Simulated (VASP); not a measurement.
# Ta in VASP: a series of runs

The runs below take Ta through single point, with PBE.

Everything below comes from runs of VASP 6.6.1. Logs are shortened: lines on timing, memory, paths and dates and some standing lists are left out, and cuts for length are marked.

### 1 The cell of the first run

The typed cell holds 7 atoms: a = 5.720 Å, b = 5.720 Å, c = 5.720 Å, α = 109.47°, β = 109.47°, γ = 109.47°.

### 2 Single point, PBE

The input, INCAR:

```
SYSTEM = Ta
ALGO = Normal ; EDIFF = 1E-6
ENCUT = 400 ; GGA = PE
GGA_COMPAT = .FALSE. ; ISIF = 2
ISMEAR = -1 ; LASPH = .TRUE.
LCHARG = .TRUE. ; LELF = .TRUE.
LREAL = .FALSE. ; LVHAR = .TRUE.
LWAVE = .FALSE. ; NBANDS = 48
NELM = 120 ; PREC = Accurate
SIGMA = 0.05
```

The input, KPOINTS:

```
k-points
0
G
  2 2 2
  0 0 0
```

The input, POSCAR:

```
Ta
1.0
   -3.3025600000      3.3025600000      3.3025600000
    3.3025600000     -3.3025600000      3.3025600000
    3.3025600000      3.3025600000     -3.3025600000
Ta
7
Direct
    0.0000000000      0.0000678262      0.3299273897
    0.0000001514      0.4845665181      0.0114839700
    0.0000000000      0.5164411850      0.5038300591
    0.4842690216     -0.0000847827      0.0114109963
    0.5166317947     -0.0000022710      0.5039190810
    0.4833683567      0.4833659343     -0.0127128652
    0.5157308270      0.5156457415      0.5271413691
```

Potentials or basis: VASP PAW PBE potentials, release 64 (Ta_pv).

Run with:

```console
cat potpaw_PBE.64/Ta_pv/POTCAR > POTCAR
mpirun -np 1 vasp_std > vasp.out
```

OUTCAR:

```text
SYSTEM = Ta
   EDIFF = 1E-6
   ENCUT = 400
   GGA = PE
   ISIF = 2
   ISMEAR = -1
   LASPH = .TRUE.
   LREAL = .FALSE.
   NELM = 120
   PREC = Accurate

 ion  position               nearest neighbor table
   1  0.000  0.000  0.330-   3 2.78   6 2.79   5 2.79   2 2.90   7 2.90   4 2.90   6 3.24   5 3.24
                             3 3.24
   2  0.000  0.485  0.011-   3 2.76   5 2.82   6 2.82   1 2.90   5 2.91   6 2.91   3 2.97   4 3.30
                             7 3.30   7 3.31   4 3.31
   3  0.000  0.516  0.504-   2 2.76   1 2.78   7 2.82   4 2.82   4 2.91   7 2.91   2 2.97   1 3.24
                             6 3.31   5 3.31   5 3.31   6 3.31
   4  0.484  1.000  0.011-   5 2.76   3 2.82   6 2.82   1 2.90   6 2.91   3 2.91   5 2.97   2 3.30
                             7 3.31   7 3.31   2 3.31
   5  0.517  1.000  0.504-   4 2.76   1 2.79   7 2.82   2 2.82   2 2.91   7 2.91   4 2.97   1 3.24
                             3 3.31   6 3.31   6 3.31   3 3.31
   6  0.483  0.483  0.987-   7 2.76   1 2.79   4 2.82   2 2.82   2 2.91   4 2.91   7 2.97   1 3.24
                             3 3.31   5 3.31   5 3.31   3 3.31
   7  0.516  0.516  0.527-   6 2.76   3 2.82   5 2.82   1 2.90   5 2.91   3 2.91   6 2.97   2 3.30
                             4 3.31   4 3.31   2 3.31

  LATTYP: Found a body centered cubic cell.
 ALAT       =     6.6051200000

  Lattice vectors:

 A1 = (  -3.3025600000,   3.3025600000,   3.3025600000)
 A2 = (   3.3025600000,  -3.3025600000,   3.3025600000)
 A3 = (   3.3025600000,   3.3025600000,  -3.3025600000)

Analysis of symmetry for initial positions (statically):
=====================================================================
 Subroutine PRICEL returns:
 Original cell was already a primitive cell.

 Routine SETGRP: Setting up the symmetry group for a
 body centered cubic supercell.

 Subroutine GETGRP returns: Found  2 space group operations
 (whereof  2 operations were pure point group operations)
 out of a pool of 48 trial point group operations.

The static configuration has the point symmetry C_1h.

Analysis of symmetry for dynamics (positions and initial velocities):
=====================================================================
 Subroutine PRICEL returns:
 Original cell was already a primitive cell.

 Routine SETGRP: Setting up the symmetry group for a
 body centered cubic supercell.

 Subroutine GETGRP returns: Found  2 space group operations
 (whereof  2 operations were pure point group operations)
 out of a pool of 48 trial point group operations.

The dynamic configuration has the point symmetry C_1h.

 Subroutine INISYM returns: Found  2 space group operations
 (whereof  2 operations are pure point group operations),
 and found     1 'primitive' translations

----------------------------------------------------------------------------------------

                                     Primitive cell

  volume of cell :     144.0828

  direct lattice vectors                    reciprocal lattice vectors
    -3.302560000  3.302560000  3.302560000     0.000000000  0.151397704  0.151397704
     3.302560000 -3.302560000  3.302560000     0.151397704  0.000000000  0.151397704
     3.302560000  3.302560000 -3.302560000     0.151397704  0.151397704  0.000000000

  length of vectors
     5.720201715  5.720201715  5.720201715     0.214108686  0.214108686  0.214108686

  position of ions in fractional coordinates (direct lattice)
     0.000000000  0.000067826  0.329927390
     0.000000151  0.484566518  0.011483970
     0.000000000  0.516441185  0.503830059
     0.484269022  0.999915217  0.011410996
     0.516631795  0.999997729  0.503919081
     0.483368357  0.483365934  0.987287135
     0.515730827  0.515645742  0.527141369

  ion indices of the primitive-cell ions
   primitive index   ion index
                 1           1
                 2           2
                 3           3
                 4           4
                 5           5
                 6           6
                 7           7

----------------------------------------------------------------------------------------

 KPOINTS: k-points

Automatic generation of k-mesh.
 Grid dimensions read from file:
 generate k-points for:    2    2    2

 Generating k-lattice:

  Cartesian coordinates                     Fractional coordinates (reciprocal lattice)
     0.000000000  0.075698852  0.075698852     0.500000000  0.000000000  0.000000000
     0.075698852  0.000000000  0.075698852     0.000000000  0.500000000  0.000000000
     0.075698852  0.075698852  0.000000000     0.000000000  0.000000000  0.500000000

  Length of vectors
     0.107054343  0.107054343  0.107054343

  Shift w.r.t. Gamma in fractional coordinates (k-lattice)
     0.000000000  0.000000000  0.000000000

 Subroutine IBZKPT returns following result:
 ===========================================

 Found      6 irreducible k-points:

 Following reciprocal coordinates:
            Coordinates               Weight
  0.000000  0.000000  0.000000      1.000000
  0.500000  0.000000  0.000000      1.000000
  0.000000  0.500000  0.000000      2.000000
  0.000000  0.000000  0.500000      2.000000
  0.000000  0.500000  0.500000      1.000000
  0.500000  0.500000  0.500000      1.000000
   k-points           NKPTS =      6   k-points in BZ     NKDIM =      6   number of bands    NBANDS=     48
   number of dos      NEDOS =    301   number of ions     NIONS =      7
   total plane-waves  NPLWV =  64000
   dimension x,y,z NGX =    40 NGY =   40 NGZ =   40
   dimension x,y,z NGXF=    80 NGYF=   80 NGZF=   80
   ions per type =               7
   NGX,Y,Z   is equivalent  to a cutoff of  11.63, 11.63, 11.63 a.u.
   NGXF,Y,Z  is equivalent  to a cutoff of  23.25, 23.25, 23.25 a.u.
 SYSTEM =  Ta
   PREC   = accura    normal or accurate (medium, high low for compatibility)
   ISTART =      0    job   : 0-new  1-cont  2-samecut
   ICHARG =      2    charge: 1-file 2-atom 10-const
   ISPIN  =      1    spin polarized calculation?
   LNONCOLLINEAR =      F non collinear calculations
   LSORBIT =      F    spin-orbit coupling
   LASPH  =      T    aspherical Exc in radial PAW
   ENCUT  =  400.0 eV  29.40 Ry    5.42 a.u.   9.33  9.33  9.33*2*pi/ulx,y,z
   NELM   =    120;   NELMIN=  2; NELMDL= -5     # of ELM steps
   EDIFF  = 0.1E-05   stopping-criterion for ELM
   LREAL  =      F    real-space projection
   EDIFFG = 0.1E-04   stopping-criterion for IOM
   NSW    =      0    number of steps for IOM
   IBRION =     -1    ionic relax: 0-MD 1-quasi-New 2-CG
   NFREE  =      0    steps in history (QN), initial steepest desc. (CG)
   ISIF   =      2    stress and relaxation
   ISYM   =      2    0-nonsym 1-usesym 2-fastsym
   POTIM  = 0.5000    time-step for ionic-motion
   TEBEG  =    0.0;   TEEND  =   0.0 temperature during run
   PSTRESS=    0.0 pullay stress
   NELECT =      77.0000    total number of electrons
   NUPDOWN=      -1.0000    fix difference up-down
   EMIN   =  10.00;   EMAX   =-10.00  energy-range for DOS
   EFERMI =   0.00;   METHOD = LEGACY
   ISMEAR =    -1;   SIGMA  =   0.05  broadening in eV -4-tet -1-fermi 0-gaus
   EFERMI_NEDOS =   21; number of points for ismear=-14 and -15
   IALGO  =     38    algorithm
   IMIX   =      4    mixing-type and parameters
     AMIX     =   0.40;   BMIX     =  1.00
     AMIX_MAG =   1.60;   BMIX_MAG =  1.00
  volume/ion in A,a.u.               =      20.58       138.90
  Fermi-wavevector in a.u.,A,eV,Ry     =   1.328519  2.510536 24.013767  1.764962
  Thomas-Fermi vector in A             =   2.457750
   LORBIT       =      0    0 simple, 1 ext, 2 COOP (PROOUT), +10 PAW based schemes
   GGA     = PE    functional components
   LHFCALC =     F    Hartree Fock is set to
   AEXX    =    0.0000 exact exchange contribution
   IVDW    =     0    specifies the selected vdW correction
   LEPSILON=     F    determine dielectric tensor
   LRPA    =     F    only Hartree local field effects (RPA)
 non-spin polarized calculation
  energy-cutoff  :      400.00
  volume of cell :      144.08
 maximum number of plane-waves:      2659
 NGX is ok and might be reduce to    40

 number of electron      77.0000009 magnetization

 Free energy of the ion-electron system (eV)
  ---------------------------------------------------
  ext. energy  EPLUGINS =         0.00000000
  ---------------------------------------------------
  free energy    TOTEN  =       -79.42237158 eV

  energy without entropy =      -79.36327405  energy(sigma->0) =      -79.39282282

 E-fermi :   4.6301     XC(G=0): -11.8252

 val. band max:        4.5513057094   @ k =   0.0000   0.5000   0.0000
 cond. band min:       4.6301791716   @ k =   0.0000   0.0000   0.5000
 fundamental gap:      0.0788734622
 Fermi energy:         4.6300657338

 k-point     1 :       0.0000    0.0000    0.0000
  band No.  band energies     occupation
      1     -30.0802      2.00000
      2     -30.0797      2.00000
      3     -29.9655      2.00000
      4     -29.9609      2.00000
      5     -29.9077      2.00000
      6     -29.9074      2.00000
[... 40 lines left out ...]
     47       7.9439      0.00000
     48       8.1294      0.00000

 k-point     2 :       0.5000    0.0000    0.0000
  band No.  band energies     occupation
      1     -30.0030      2.00000
      2     -29.9451      2.00000
      3     -29.9366      2.00000
      4     -29.8080      2.00000
      5     -29.7581      2.00000
      6     -29.7235      2.00000
[... 40 lines left out ...]
     47       7.4902      0.00000
     48       7.5136      0.00000

 k-point     3 :       0.0000    0.5000    0.0000
  band No.  band energies     occupation
      1     -30.0031      2.00000
      2     -29.9450      2.00000
      3     -29.9362      2.00000
      4     -29.8076      2.00000
      5     -29.7576      2.00000
      6     -29.7243      2.00000
[... 40 lines left out ...]
     47       7.4892      0.00000
     48       7.5153      0.00000

 k-point     4 :       0.0000    0.0000    0.5000
  band No.  band energies     occupation
      1     -30.0363      2.00000
      2     -29.9889      2.00000
      3     -29.9250      2.00000
      4     -29.8169      2.00000
      5     -29.7366      2.00000
      6     -29.7045      2.00000
[... 40 lines left out ...]
     47       7.4301      0.00000
     48       7.4688      0.00000

 k-point     5 :       0.0000    0.5000    0.5000
  band No.  band energies     occupation
      1     -30.0366      2.00000
      2     -29.9886      2.00000
      3     -29.9250      2.00000
      4     -29.8168      2.00000
      5     -29.7365      2.00000
      6     -29.7043      2.00000
[... 40 lines left out ...]
     47       7.4264      0.00000
     48       7.4352      0.00000

 k-point     6 :       0.5000    0.5000    0.5000
  band No.  band energies     occupation
      1     -29.9380      2.00000
      2     -29.8859      2.00000
      3     -29.8854      2.00000
      4     -29.5601      2.00000
      5     -29.5214      2.00000
      6     -29.4754      2.00000
[... 40 lines left out ...]
     47       6.7195      0.00000
     48       6.7205      0.00000

------------------------ aborting loop because EDIFF is reached ----------------------------------------

  FORCE on cell =-STRESS in cart. coord.  units (eV):
  Direction    XX          YY          ZZ          XY          YZ          ZX
  --------------------------------------------------------------------------------------
  -------------------------------------------------------------------------------------
  Total       -3.4437365     -3.4591579     -3.4591579     -2.1389896      2.1264764      2.1389895
  in kB      -38.2937904    -38.4652734    -38.4652734    -23.7852165     23.6460716     23.7852153
  external PRESSURE =     -38.4081124 kB  Pullay stress =       0.0000000 kB

 VOLUME and BASIS-vectors are now :
 -----------------------------------------------------------------------------
  energy-cutoff  :      400.00
  volume of cell :      144.08
      direct lattice vectors                 reciprocal lattice vectors
    -3.302560000  3.302560000  3.302560000     0.000000000  0.151397704  0.151397704
     3.302560000 -3.302560000  3.302560000     0.151397704  0.000000000  0.151397704
     3.302560000  3.302560000 -3.302560000     0.151397704  0.151397704  0.000000000

 POSITION                                       TOTAL-FORCE (eV/Angst)
 -----------------------------------------------------------------------------------
      1.08983      1.08938     -1.08938        -0.008538     -0.002033      0.002033
      1.63824     -1.56238      1.56238        -0.001818     -0.001014      0.001014
      3.36951     -0.04165      0.04165         0.002585      0.002446     -0.002446
      1.74064     -1.66527      4.86392        -0.000632      0.001868      0.000264
      3.26057      0.06788      3.34454         0.004518     -0.002666     -0.001663
      3.26057      3.26058     -0.06788         0.004518      0.001663      0.002666
      1.74063      1.74120      1.66527        -0.000632     -0.000264     -0.001868
 -----------------------------------------------------------------------------------
    total drift:                               -0.000122     -0.000055      0.000276

  FREE ENERGIE OF THE ION-ELECTRON SYSTEM (eV)
  ---------------------------------------------------
  free  energy   TOTEN  =       -79.4223715847 eV

  energy  without entropy=      -79.3632740541  energy(sigma->0) =      -79.39282282
```

Wall time 48 s (1 thread of Intel Xeon 8481C, shared host); peak memory 0.23 GiB.

What came out:

```yaml
Free_energy: -79.4224 eV
Pressure: -3.8 GPa
Largest_force: 0.009 eV/Å
Band_gap_on_the_k_mesh: zero (an odd number of electrons rules out a gap without spin polarisation)
```

Forces on the atoms (eV/Å):
```
Ta  -0.009 -0.002  0.002
Ta  -0.002 -0.001  0.001
Ta   0.003  0.002 -0.002
Ta  -0.001  0.002  0.000
Ta   0.005 -0.003 -0.002
Ta   0.005  0.002  0.003
Ta  -0.001  0.000 -0.002
```

Levels at points of the mesh, in eV from the Fermi level:
```
           k point  band 34  band 35  band 36  band 37  band 38  band 39  band 40  band 41  band 42  band 43
(0.00, 0.00, 0.00)    -0.35    -0.35    -0.31     0.10     0.78     0.78     1.29     1.29     1.54     1.97
(0.50, 0.00, 0.00)    -1.27    -1.22    -0.71    -0.65    -0.47    -0.20    -0.08     0.53     0.70     0.96
(0.00, 0.50, 0.00)    -1.27    -1.22    -0.72    -0.65    -0.47    -0.20    -0.08     0.53     0.70     0.96
(0.00, 0.00, 0.50)    -1.23    -0.80    -0.78    -0.65    -0.18     0.00     0.23     0.29     0.75     0.95
(0.00, 0.50, 0.50)    -1.23    -0.80    -0.78    -0.65    -0.19     0.00     0.23     0.29     0.75     0.95
(0.50, 0.50, 0.50)    -0.93    -0.91    -0.91    -0.82     0.28     0.28     0.59     0.59     0.81     0.91
```

Caveat: the k points lie up to 0.67 Å⁻¹ apart, too coarse for converged energies and pressures of a metal; spin-orbit coupling is left out, which moves the levels of the heavy elements.

(Continued in part 2 of 2.)

The gap in the log of VASP goes by the Fermi energy; the results here count the filled bands.